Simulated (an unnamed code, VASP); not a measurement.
**One calculation of LuN3O9, two programs**

INCAR

```
SYSTEM = LuN3O9
PREC = Accurate
ENCUT = 1000
EDIFF = 1E-6
ISMEAR = 0
SIGMA = 0.01
LREAL = .False.
LASPH = .True.
NELM = 120
ALGO = Normal
ISIF = 2
LWAVE = .False.
LCHARG = .False.
GGA = PE
NBANDS = 59
GGA_COMPAT = .False.
NELMDL = -8
```

Contents of KPOINTS:

```
regular mesh
0
Gamma
  1 1 1
  0 0 0
```

POSCAR

```
LuN3O9
1.0
   14.8300000000      0.0000000000      0.0000000000
    0.0000000000     15.7300000000      0.0000000000
    0.0000000000      0.0000000000     11.1000000000
Lu O N
1 9 3
Direct
    0.4343938000      0.4999173600      0.5002234200
    0.5682636500      0.5154310200      0.5950414400
    0.5682636500      0.4844030500      0.4054054100
    0.6963007400      0.4999160800      0.5002234200
    0.3532083600      0.6014621700      0.5950414400
    0.3817100500      0.6169764800      0.4054054100
    0.3034410000      0.7137584200      0.5002234200
    0.3817087000      0.3828588700      0.5950414400
    0.3532070100      0.3983731700      0.4054054100
    0.3034389800      0.2860775600      0.5002234200
    0.6163014200      0.4999167200      0.5002234200
    0.3434403200      0.6484412000      0.5002234200
    0.3434389800      0.3513947900      0.5002234200
```

Input for the unnamed code:

```yaml
crystal:
  lattice:
    - [14.83, 0.0, 0.0]
    - [0.0, 15.73, 0.0]
    - [0.0, 0.0, 11.1]
  atoms:
    - { symbol: Lu, position: [0.4343938, 0.49991736, 0.50022342] }
    - { symbol: O, position: [0.56826365, 0.51543102, 0.59504144] }
    - { symbol: O, position: [0.56826365, 0.48440305, 0.40540541] }
    - { symbol: "N", position: [0.61630142, 0.49991672, 0.50022342] }
    - { symbol: O, position: [0.69630074, 0.49991608, 0.50022342] }
    - { symbol: O, position: [0.35320836, 0.60146217, 0.59504144] }
    - { symbol: O, position: [0.38171005, 0.61697648, 0.40540541] }
    - { symbol: "N", position: [0.34344032, 0.6484412, 0.50022342] }
    - { symbol: O, position: [0.303441, 0.71375842, 0.50022342] }
    - { symbol: O, position: [0.3817087, 0.38285887, 0.59504144] }
    - { symbol: O, position: [0.35320701, 0.39837317, 0.40540541] }
    - { symbol: "N", position: [0.34343898, 0.35139479, 0.50022342] }
    - { symbol: O, position: [0.30343898, 0.28607756, 0.50022342] }
basis:
  ecutwfc: 420
  ecutrho_ratio: 4
kpoints:
  mp_grid: { grid: [1, 1, 1] }
hamiltonian:
  xc: pbe
scf:
  occupations: { method: gaussian, width: 0.01 }
output:
  forces: true
  eigenvalues: true
  populations: true
  hubbard: { sites: [{ species: Lu, l: f }] }
```

Alike in both runs: task single point; functional PBE; k mesh 1 × 1 × 1; occupations gaussian, width 0.01 eV; no spin polarisation.

|  | VASP | unnamed code |
| --- | --- | --- |
| version | VASP 6.6.1 | unnamed code |
| potentials or method | VASP PAW PBE potentials, release 64 (Lu, O_h, N_h) | scalar-relativistic, plane waves, PAW |
| plane-wave cutoff (eV) | 1000 | 420 |
| valence electrons in the cell | 94 | 94 |

|  | VASP | unnamed code | unnamed code less VASP |
| --- | --- | --- | --- |
| gap on the k mesh at the Fermi level (eV) | 3.81 | 3.82 | +0.010 |
| rms of the force components (eV/Å) | 0.453 | 0.442 | -0.0106 |

The unnamed code's warnings: structure snapped to symmetry.

Spin-orbit coupling is off throughout.

Time and hardware:

|  | unnamed code | VASP |
| --- | --- | --- |
| wall time | 4.6 s | not given |
| run on | 4 threads | 1 core |
| processor | Arm Neoverse V2 | Intel Xeon Platinum 8488C (Sapphire Rapids) |
| launch command | `dft run input.yaml --threads 4 --pin off --max-ram 8192MiB --backend cpu --events-out ev --progress --plain --runs-dir out` | `mpirun -np 1 vasp_gam > vasp.out` |

Each time is that of a single run on a shared host, so it is rough. A run may also have computed things that aren't shown. The unnamed code was a development build.
